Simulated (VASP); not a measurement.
Ca: single point with LDA

Ca:

```xyz
1
Lattice="-1.7917 1.7917 1.7917 1.7917 -1.7917 1.7917 1.7917 1.7917 -1.7917" Properties=species:S:1:pos:R:3 pbc="T T T"
Ca    0.0000    0.0000    0.0000
```

This isn't the form of Ca at room conditions, which is fcc.

- Program: VASP 6.6.1
- Task: single point
- Functional: LDA
- Potentials or basis: VASP PAW LDA potentials, release 64 (Ca_sv)
- Cutoff: 520 eV
- k mesh: 15 × 15 × 15
- Occupations: fermi-dirac, width 0.08 eV
- Spin: no spin polarisation
- Dipole correction: no
- Further INCAR settings: ALGO = Normal; EDIFF = 1e-06; NBANDS = 11

```json
{
 "Pressure": "20.0 GPa",
 "Band gap on the k mesh": "zero (bands 5 and 6 overlap by 1.57 eV)"
}
```

Levels at points of the mesh, in eV from the Fermi level:
```csv
k point,band 2,band 3,band 4,band 5,band 6,band 7,band 8,band 9
"(0.00, 0.00, 0.00)",-21.12,-21.12,-21.12,-4.64,3.09,3.09,3.09,5.04
```

It took 22 s on 1 thread of Intel Xeon 8259CL, on a shared host, peak memory 0.15 GiB.

Caveat: the cell stands under pressure.
